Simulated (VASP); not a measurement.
# Ir (Fm-3m) in VASP: single point with PBE

Aim: the single point of Ir with PBE.

All numbers are computed with VASP 6.6.1; they aren't measurements. Logs are shortened: lines on timing, memory, paths and dates and some standing lists are left out, and cuts for length are marked.

## (1) The cell of the first run

The structure is cubic, space group Fm-3m (No. 225). Conventional cell: a = 3.839 Å, b = 3.839 Å, c = 3.839 Å, α = 90.00°, β = 90.00°, γ = 90.00°. Ir (site symmetry m-3m) has 12 Ir at 2.71 Å within 3.6 Å.

## (2) Single point, PBE

The input, INCAR:

```
SYSTEM = Ir
PREC = Accurate ; ENCUT = 520
EDIFF = 1E-6 ; ISMEAR = 0
SIGMA = 0.15 ; LREAL = .FALSE.
LASPH = .TRUE. ; NELM = 80
ALGO = Fast ; ISIF = 2
LWAVE = .FALSE. ; LCHARG = .TRUE.
GGA = PE ; LELF = .TRUE.
LVHAR = .TRUE. ; NBANDS = 46
```

The input, KPOINTS:

```
regular mesh
0
G
  12 12 12
  0 0 0
```

The input, POSCAR:

```
Ir
1.0
   -3.8394000000     -3.8394000000      0.0000000000
   -3.8394000000      0.0000000000     -3.8394000000
    0.0000000000     -3.8394000000     -3.8394000000
Ir
8
Direct
    0.5000000000      0.5000000000      0.5000000000
    0.0000000000      0.5000000000      0.5000000000
    0.5000000000      0.0000000000      0.5000000000
    0.0000000000      0.0000000000      0.5000000000
    0.5000000000      0.5000000000      0.0000000000
    0.0000000000      0.5000000000      0.0000000000
    0.5000000000      0.0000000000      0.0000000000
    0.0000000000      0.0000000000      0.0000000000
```

Potentials or basis: VASP PAW PBE potentials, release 64 (Ir).

Command:

```
$ cat potpaw_PBE.64/Ir/POTCAR > POTCAR
$ mpirun -np 1 vasp_std > vasp.out
```

OUTCAR:

```text
SYSTEM = Ir
   PREC = Accurate
   ENCUT = 520
   EDIFF = 1E-6
   ISMEAR = 0
   LREAL = .FALSE.
   LASPH = .TRUE.
   NELM = 80
   ISIF = 2
   GGA = PE

 ion  position               nearest neighbor table
   1  0.500  0.500  0.500-   2 2.71   3 2.71   5 2.71   5 2.71   6 2.71   7 2.71   3 2.71   4 2.71
                             7 2.71   2 2.71   4 2.71   6 2.71
   2  0.000  0.500  0.500-   1 2.71   4 2.71   6 2.71   5 2.71   6 2.71   8 2.71   3 2.71   4 2.71
                             8 2.71   1 2.71   3 2.71   5 2.71
   3  0.500  0.000  0.500-   1 2.71   4 2.71   7 2.71   5 2.71   7 2.71   8 2.71   1 2.71   2 2.71
                             5 2.71   2 2.71   4 2.71   8 2.71
   4  0.000  0.000  0.500-   2 2.71   3 2.71   8 2.71   6 2.71   7 2.71   8 2.71   1 2.71   2 2.71
                             6 2.71   1 2.71   3 2.71   7 2.71
   5  0.500  0.500  0.000-   1 2.71   6 2.71   7 2.71   1 2.71   2 2.71   3 2.71   3 2.71   7 2.71
                             8 2.71   2 2.71   6 2.71   8 2.71
   6  0.000  0.500  0.000-   2 2.71   5 2.71   8 2.71   1 2.71   2 2.71   4 2.71   4 2.71   7 2.71
                             8 2.71   1 2.71   5 2.71   7 2.71
   7  0.500  0.000  0.000-   3 2.71   5 2.71   8 2.71   1 2.71   3 2.71   4 2.71   1 2.71   5 2.71
                             6 2.71   4 2.71   6 2.71   8 2.71
   8  0.000  0.000  0.000-   4 2.71   6 2.71   7 2.71   2 2.71   3 2.71   4 2.71   2 2.71   5 2.71
                             6 2.71   3 2.71   5 2.71   7 2.71

  LATTYP: Found a face centered cubic cell.
 ALAT       =     7.6788000000

  Lattice vectors:

 A1 = (  -3.8394000000,  -3.8394000000,   0.0000000000)
 A2 = (  -3.8394000000,   0.0000000000,  -3.8394000000)
 A3 = (   0.0000000000,  -3.8394000000,  -3.8394000000)

Analysis of symmetry for initial positions (statically):
=====================================================================
 Subroutine PRICEL returns following result:

  LATTYP: Found a face centered cubic cell.
 ALAT       =     3.8394000000

  Lattice vectors:

 A1 = (  -1.9197000000,  -1.9197000000,   0.0000000000)
 A2 = (  -1.9197000000,   0.0000000000,  -1.9197000000)
 A3 = (   0.0000000000,  -1.9197000000,  -1.9197000000)

   8 primitive cells build up your supercell.

 Routine SETGRP: Setting up the symmetry group for a
 face centered cubic supercell.

 Subroutine GETGRP returns: Found 48 space group operations
 (whereof 48 operations were pure point group operations)
 out of a pool of 48 trial point group operations.

The static configuration has the point symmetry O_h .

Analysis of symmetry for dynamics (positions and initial velocities):
=====================================================================
 Subroutine PRICEL returns following result:

  LATTYP: Found a face centered cubic cell.
 ALAT       =     3.8394000000

  Lattice vectors:

 A1 = (  -1.9197000000,  -1.9197000000,   0.0000000000)
 A2 = (  -1.9197000000,   0.0000000000,  -1.9197000000)
 A3 = (   0.0000000000,  -1.9197000000,  -1.9197000000)

   8 primitive cells build up your supercell.

 Routine SETGRP: Setting up the symmetry group for a
 face centered cubic supercell.

 Subroutine GETGRP returns: Found 48 space group operations
 (whereof 48 operations were pure point group operations)
 out of a pool of 48 trial point group operations.

The dynamic configuration has the point symmetry O_h .

 Subroutine INISYM returns: Found 48 space group operations
 (whereof 48 operations are pure point group operations),
 and found     8 'primitive' translations

----------------------------------------------------------------------------------------

                                     Primitive cell

  volume of cell :      14.1491

  direct lattice vectors                    reciprocal lattice vectors
    -1.919700000 -1.919700000  0.000000000    -0.260457363 -0.260457363  0.260457363
    -1.919700000  0.000000000 -1.919700000    -0.260457363  0.260457363 -0.260457363
     0.000000000 -1.919700000 -1.919700000     0.260457363 -0.260457363 -0.260457363

  length of vectors
     2.714865776  2.714865776  2.714865776     0.451125386  0.451125386  0.451125386

  position of ions in fractional coordinates (direct lattice)
     0.000000000  0.000000000  0.000000000

  ion indices of the primitive-cell ions
   primitive index   ion index
                 1           1

----------------------------------------------------------------------------------------

 KPOINTS: regular mesh

Automatic generation of k-mesh.
 Grid dimensions read from file:
 generate k-points for:   12   12   12

 Generating k-lattice:

  Cartesian coordinates                     Fractional coordinates (reciprocal lattice)
    -0.010852390 -0.010852390  0.010852390     0.083333333  0.000000000  0.000000000
    -0.010852390  0.010852390 -0.010852390     0.000000000  0.083333333  0.000000000
     0.010852390 -0.010852390 -0.010852390     0.000000000  0.000000000  0.083333333

  Length of vectors
     0.018796891  0.018796891  0.018796891

  Shift w.r.t. Gamma in fractional coordinates (k-lattice)
     0.000000000  0.000000000  0.000000000

 Subroutine IBZKPT returns following result:
 ===========================================

 Found     72 irreducible k-points:

 Following reciprocal coordinates:
            Coordinates               Weight
  0.000000  0.000000  0.000000      1.000000
  0.083333  0.000000  0.000000      8.000000
  0.166667  0.000000  0.000000      8.000000
  0.250000  0.000000  0.000000      8.000000
  0.333333  0.000000  0.000000      8.000000
  0.416667  0.000000  0.000000      8.000000
[... 16 lines left out ...]
  0.500000  0.166667  0.000000     24.000000
 -0.416667  0.166667  0.000000     24.000000
 [... further k-points ...]
   k-points           NKPTS =     72   k-points in BZ     NKDIM =     72   number of bands    NBANDS=     46
   number of dos      NEDOS =    301   number of ions     NIONS =      8
   total plane-waves  NPLWV =  64000
   dimension x,y,z NGX =    40 NGY =   40 NGZ =   40
   dimension x,y,z NGXF=    80 NGYF=   80 NGZF=   80
   ions per type =               8
   NGX,Y,Z   is equivalent  to a cutoff of  12.25, 12.25, 12.25 a.u.
   NGXF,Y,Z  is equivalent  to a cutoff of  24.49, 24.49, 24.49 a.u.
 SYSTEM =  Ir
   PREC   = accura    normal or accurate (medium, high low for compatibility)
   ISTART =      0    job   : 0-new  1-cont  2-samecut
   ICHARG =      2    charge: 1-file 2-atom 10-const
   ISPIN  =      1    spin polarized calculation?
   LNONCOLLINEAR =      F non collinear calculations
   LSORBIT =      F    spin-orbit coupling
   LASPH  =      T    aspherical Exc in radial PAW
   ENCUT  =  520.0 eV  38.22 Ry    6.18 a.u.  10.10 10.10 10.10*2*pi/ulx,y,z
   NELM   =     80;   NELMIN=  2; NELMDL= -5     # of ELM steps
   EDIFF  = 0.1E-05   stopping-criterion for ELM
   LREAL  =      F    real-space projection
   EDIFFG = 0.1E-04   stopping-criterion for IOM
   NSW    =      0    number of steps for IOM
   IBRION =     -1    ionic relax: 0-MD 1-quasi-New 2-CG
   NFREE  =      0    steps in history (QN), initial steepest desc. (CG)
   ISIF   =      2    stress and relaxation
   ISYM   =      2    0-nonsym 1-usesym 2-fastsym
   POTIM  = 0.5000    time-step for ionic-motion
   TEBEG  =    0.0;   TEEND  =   0.0 temperature during run
   PSTRESS=    0.0 pullay stress
   NELECT =      72.0000    total number of electrons
   NUPDOWN=      -1.0000    fix difference up-down
   EMIN   =  10.00;   EMAX   =-10.00  energy-range for DOS
   EFERMI =   0.00;   METHOD = LEGACY
   ISMEAR =     0;   SIGMA  =   0.15  broadening in eV -4-tet -1-fermi 0-gaus
   EFERMI_NEDOS =   21; number of points for ismear=-14 and -15
   IALGO  =     68    algorithm
   IMIX   =      4    mixing-type and parameters
     AMIX     =   0.40;   BMIX     =  1.00
     AMIX_MAG =   1.60;   BMIX_MAG =  1.00
  volume/ion in A,a.u.               =      14.15        95.48
  Fermi-wavevector in a.u.,A,eV,Ry     =   1.407923  2.660589 26.970118  1.982248
  Thomas-Fermi vector in A             =   2.530133
   LORBIT       =      0    0 simple, 1 ext, 2 COOP (PROOUT), +10 PAW based schemes
   GGA     = PE    functional components
   LHFCALC =     F    Hartree Fock is set to
   AEXX    =    0.0000 exact exchange contribution
   IVDW    =     0    specifies the selected vdW correction
   LEPSILON=     F    determine dielectric tensor
   LRPA    =     F    only Hartree local field effects (RPA)
 non-spin polarized calculation
 RMM-DIIS sequential band-by-band and
 Gauss-broadening in eV      SIGMA  =   0.15
  energy-cutoff  :      520.00
  volume of cell :      113.19
 maximum number of plane-waves:      3071
   NGX = 21   NGY = 21   NGZ = 21

 number of electron      72.0000002 magnetization

 Free energy of the ion-electron system (eV)
  ---------------------------------------------------
  ext. energy  EPLUGINS =         0.00000000
  ---------------------------------------------------
  free energy    TOTEN  =       -70.75032587 eV

  energy without entropy =      -70.66709232  energy(sigma->0) =      -70.70870909

 E-fermi :  10.4056     XC(G=0): -13.9870

 val. band max:       10.4055375260   @ k =   0.3333   0.1667   0.0833
 cond. band min:      10.4059762752   @ k =  -0.2500   0.0833   0.0000
 fundamental gap:      0.0004387492
 Fermi energy:        10.4055876127

 k-point     1 :       0.0000    0.0000    0.0000
  band No.  band energies     occupation
      1      -0.7143      2.00000
      2       2.3061      2.00000
      3       2.3061      2.00000
      4       2.3061      2.00000
      5       2.3061      2.00000
      6       2.4929      2.00000
[... 38 lines left out ...]
     45      12.1035      0.00000
     46      12.1035      0.00000

 k-point     2 :       0.0833    0.0000    0.0000
  band No.  band energies     occupation
      1      -0.6366      2.00000
      2       2.3096      2.00000
      3       2.3716      2.00000
      4       2.3716      2.00000
      5       2.3716      2.00000
      6       2.5445      2.00000
[... 1070 lines left out ...]
 k-point    24 :      -0.4167    0.1667    0.0000
  band No.  band energies     occupation
      1       1.5853      2.00000
      2       1.9044      2.00000
      3       3.2918      2.00000
      4       3.6561      2.00000
      5       3.6561      2.00000
      6       3.6996      2.00000
[... 38 lines left out ...]
     45      13.4625      0.00000
     46      15.8179      0.00000

 [... further k-points ...]

------------------------ aborting loop because EDIFF is reached ----------------------------------------

  FORCE on cell =-STRESS in cart. coord.  units (eV):
  Direction    XX          YY          ZZ          XY          YZ          ZX
  --------------------------------------------------------------------------------------
  -------------------------------------------------------------------------------------
  Total        6.8556342      6.8556342      6.8556342      0.0000000     -0.0000000     -0.0000000
  in kB       97.0371748     97.0371748     97.0371748      0.0000000     -0.0000000     -0.0000000
  external PRESSURE =      97.0371748 kB  Pullay stress =       0.0000000 kB

 VOLUME and BASIS-vectors are now :
 -----------------------------------------------------------------------------
  energy-cutoff  :      520.00
  volume of cell :      113.19
      direct lattice vectors                 reciprocal lattice vectors
    -3.839400000 -3.839400000  0.000000000    -0.130228682 -0.130228682  0.130228682
    -3.839400000  0.000000000 -3.839400000    -0.130228682  0.130228682 -0.130228682
     0.000000000 -3.839400000 -3.839400000     0.130228682 -0.130228682 -0.130228682

 POSITION                                       TOTAL-FORCE (eV/Angst)
 -----------------------------------------------------------------------------------
     -3.83940     -3.83940     -3.83940         0.000000      0.000000     -0.000000
     -1.91970     -1.91970     -3.83940         0.000000     -0.000000      0.000000
     -1.91970     -3.83940     -1.91970         0.000000     -0.000000      0.000000
      0.00000     -1.91970     -1.91970         0.000000     -0.000000     -0.000000
     -3.83940     -1.91970     -1.91970        -0.000000     -0.000000     -0.000000
     -1.91970      0.00000     -1.91970        -0.000000      0.000000     -0.000000
     -1.91970     -1.91970      0.00000        -0.000000      0.000000     -0.000000
      0.00000      0.00000      0.00000        -0.000000      0.000000      0.000000
 -----------------------------------------------------------------------------------
    total drift:                               -0.000000      0.000000     -0.000000

  FREE ENERGIE OF THE ION-ELECTRON SYSTEM (eV)
  ---------------------------------------------------
  free  energy   TOTEN  =       -70.7503258678 eV

  energy  without entropy=      -70.6670923153  energy(sigma->0) =      -70.70870909
```

Run time: 9.9 min. Hardware: 1 thread of Intel Xeon Platinum 8259CL at 2.50GHz (Skylake/Cascade Lake), shared host; peak memory 0.41 GiB.

What came out:

| Item | Value |
| --- | --- |
| Free energy | -70.7503 eV |
| Pressure | 9.7 GPa |
| Band gap on the k mesh | zero (bands 36 and 37 overlap by 2.27 eV) |

Caveat: the cell stands under pressure; spin-orbit coupling is left out, which moves the levels of the heavy elements.
